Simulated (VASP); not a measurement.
Wanted: the native input for a VASP 6.6.1 run.

```
Task                   : single point
Functional             : PBE
Potentials or basis    : VASP PAW PBE potentials, release 64 (Hf_pv)
Cutoff                 : 520 eV
k mesh                 : 12 × 12 × 12
Occupations            : fermi-dirac, width 0.03 eV
Spin                   : no spin polarisation
Dipole correction      : no
Further INCAR settings : ALGO = Normal; EDIFF = 1e-06; NBANDS = 11
```

The structure of Hf lies in POSCAR:

```
Hf
1.0
    2.9204338382      0.0292043384      0.0292043384
    0.0292043384      2.9204338382      0.0292043384
    0.0292043384      0.0292043384      2.9204338382
Hf
1
Direct
    0.0000000000      0.0000000000      0.0000000000
```

This cell differs from its parent crystal: equal xy, yz and zx shear strains of +2 %.

One way to write it, as run:

INCAR

```
SYSTEM = Hf
ALGO = Normal ; EDIFF = 1E-6
ENCUT = 520 ; GGA = PE
ISIF = 2 ; ISMEAR = -1
LASPH = .TRUE. ; LCHARG = .FALSE.
LREAL = .FALSE. ; LWAVE = .FALSE.
NBANDS = 11 ; NELM = 60
PREC = Accurate ; SIGMA = 0.03
```

KPOINTS

```
k-points
0
G
  12 12 12
  0 0 0
```

Potentials or basis: VASP PAW PBE potentials, release 64 (Hf_pv).

The run is started by

```console
$ cat potpaw_PBE.64/Hf_pv/POTCAR > POTCAR
$ mpirun -np 1 vasp_std > vasp.out
```

Results of the run:

```json
{
 "Pressure": "-0.4 GPa",
 "Band gap on the k mesh": "zero (band 5 reaches 4.72 eV, above the bottom of band 6 at 2.38 eV)"
}
```

Caveat: the cell differs from its parent crystal (equal xy, yz and zx shear strains of +2 %); spin-orbit coupling is left out, which moves the levels of the heavy elements.

Wall time 46 s on 1 thread of Intel Xeon 8259CL (shared host), peak memory 0.18 GiB.
